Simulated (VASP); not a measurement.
Here is a VASP 6.6.1 calculation.

The input INCAR:

```
ALGO = Normal
EDIFF = 1E-6
ENCUT = 500
GGA = PS
GGA_COMPAT = False
ISIF = 2
ISMEAR = 0
LASPH = True
LCHARG = False
LREAL = False
LWAVE = False
NBANDS = 21
NELM = 120
PREC = Accurate
SIGMA = 0.1
```

File KPOINTS:

```
k-points
0
Gamma
  28 28 28
```

File POSCAR:

```
Ru
1.0
   -1.3533411761      1.3533411761      4.0638739451
    1.3533411761     -1.3533411761      4.0638739451
    1.3533411761      1.3533411761     -4.0638739451
Ru
2
Direct
    0.8509281895      0.8509281895      0.0000000000
    0.1490718105      0.1490718105      0.0000000000
```

Potentials or basis: VASP PAW PBE potentials, release 64 (Ru_pv).

Run with:

```sh
$ cat potpaw_PBE.64/Ru_pv/POTCAR > POTCAR
$ mpirun -np 1 vasp_std > vasp.out
```

Task: Estimate the largest force.

Result: 0.016 eV/Å.

Task: Predict the pressure.

Result: 0.1 GPa.

Forces in eV/Å, atoms in the order of the input:
```
Ru   0.000  0.000  0.016
Ru   0.000  0.000 -0.016
```

Caveat: the PAW data sets were made with another functional, which shifts forces and pressure a little.

The PBEsol single point behind this (2 atoms in its input) took 49 min of wall time on one MPI rank of AMD EPYC 9755. The host was shared, so the time is rough.
